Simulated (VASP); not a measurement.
CsAs:

```xyz
2
Lattice="0.0000 3.1723 3.1723 3.1723 0.0000 3.1723 3.1723 3.1723 0.0000" Properties=species:S:1:pos:R:3 pbc="T T T"
Cs    0.0000    0.0000    0.0000
As    1.5862    1.5862    1.5862
```

The cell was generated, and may not be a known phase.

| Quantity | Value |
| --- | --- |
| Program | VASP 6.6.1 |
| Task | relaxation of cell and atoms |
| Functional | PBE |
| Potentials or basis | VASP PAW PBE potentials, release 64 (Cs_sv, As) |
| Cutoff | 500 eV |
| k mesh | 6 × 6 × 6 |
| Occupations | gaussian, width 0.1 eV |
| Spin | no spin polarisation |

At the start: pressure 20.4 GPa; volume 31.93 Å³/atom.

Question: Where does the relaxation end?

Answer: Over 5 steps the energy falls by 1187.1 meV/atom and the volume is 70.38 Å³/atom (+120.5 %); space group F-43m (No. 216, to 0.1 Å) before and after.

The path:
```
step  energy change (eV)  largest force (eV/Å)  pressure (GPa)  volume (Å³)
   1              0.0000                0.0000           20.35        63.85
   2             -2.2216                0.0000            1.98       109.13
   3             -2.3215                0.0000            0.98       120.20
   4             -2.3723                0.0000           -0.14       144.53
   5             -2.3743                0.0000           -0.03       140.77
```

Final structure:
```xyz
2
Lattice="0.0000 4.1288 4.1288 4.1288 0.0000 4.1288 4.1288 4.1288 0.0000" Properties=species:S:1:pos:R:3 pbc="T T T"
Cs    0.0000    0.0000    0.0000
As    2.0644    2.0644    2.0644
```

Caveat: the volume moved by over 15 % at a fixed basis, so the end points are rough.

Timing: the PBE cell relaxation behind this (2 atoms in its input) took 48 s (wall time) on one MPI rank of Intel Xeon 8481C. Launch command: `mpirun -np 1 vasp_std > vasp.out`. The host was shared, so the time is rough.
